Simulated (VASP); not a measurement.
A run of VASP 6.6.1 is set up as follows.

Contents of INCAR:

```
  PREC = Accurate
  ENCUT = 520
  EDIFF = 1E-6
  ISMEAR = -1
  SIGMA = 0.1103
  LREAL = False
  LASPH = True
  NELM = 120
  ALGO = Normal
  ISIF = 2
  LWAVE = False
  LCHARG = True
  GGA = PE
  LELF = True
  LVHAR = True
  ISYM = 0
  NBANDS = 114
  GGA_COMPAT = False
```

Contents of KPOINTS:

```
Automatic mesh
0
Gamma
  1 1 1
  0.25 0.25 0.25
```

The input POSCAR:

```
HfCo2
1.0
    6.7664260000      0.1015370000     -0.0862210000
    0.1015370000      6.5144130000      0.1399020000
   -0.0862210000      0.1399020000      7.0006530000
Hf Co
7 14
Direct
    0.2383469866      0.0555118189      0.1903335733
   -0.0020081865      0.7190100026      0.4091563908
    0.1416751337      0.3879273066      0.8752772871
    0.2440041897      1.0312226706      0.6498132633
    0.4798881317      0.5768519019      0.6589617711
    0.8442787025      0.1254871268      0.4854148112
    0.4057829509      0.5737805448      0.2159481360
    0.6792447616      0.4794656708      0.9927386711
    0.5698417531      0.1848174637      0.7892145194
    0.8214534295      0.4237833987      0.6759088604
    0.1718670099      0.3513634160      0.4607206072
    0.4723795524      0.8892692697      0.9611349810
    0.7226033637      0.4927070034      0.3418329532
    0.4917875272      0.2414121981      0.4716273415
    0.5754248434      0.8359533207      0.4292784064
    0.8742993898      0.7779207979      0.7181877594
    0.9996621191      0.3784720549      0.1698619929
    0.6437386997      0.1802212461      0.1717493328
    0.9005778316      0.1402851437      0.8954244053
    0.1252999206      0.7890974698      0.9783606144
    0.8075099278      0.8804530163      0.0966554371
```

Potentials or basis: VASP PAW PBE potentials, release 64 (Hf_pv, Co).

Launch:

```console
$ cat potpaw_PBE.64/Hf_pv/POTCAR potpaw_PBE.64/Co/POTCAR > POTCAR
$ mpirun -np 1 vasp_std > vasp.out
```

Predict the largest force.

2.645 eV/Å.

Predict the pressure.

0.3 GPa.

Stress tensor (GPa, compression positive):
```
 0.14 -0.03  1.19
-0.03 -0.12 -0.40
 1.19 -0.40  0.80
```

Caveat: the k points lie up to 0.97 Å⁻¹ apart, too coarse for converged energies, forces and pressures; the atoms stand as in a frame of molecular dynamics; spin-orbit coupling is left out, which moves the levels of the heavy elements; the run has no spin polarisation. Spin polarisation is off, so any magnetic state and its effect on volume and gap are missing.

The PBE single point behind this (21 atoms in its input) took 6.2 min (wall time) on one MPI rank of AMD EPYC (Zen 3). The host was shared with other jobs, which can slow a run.
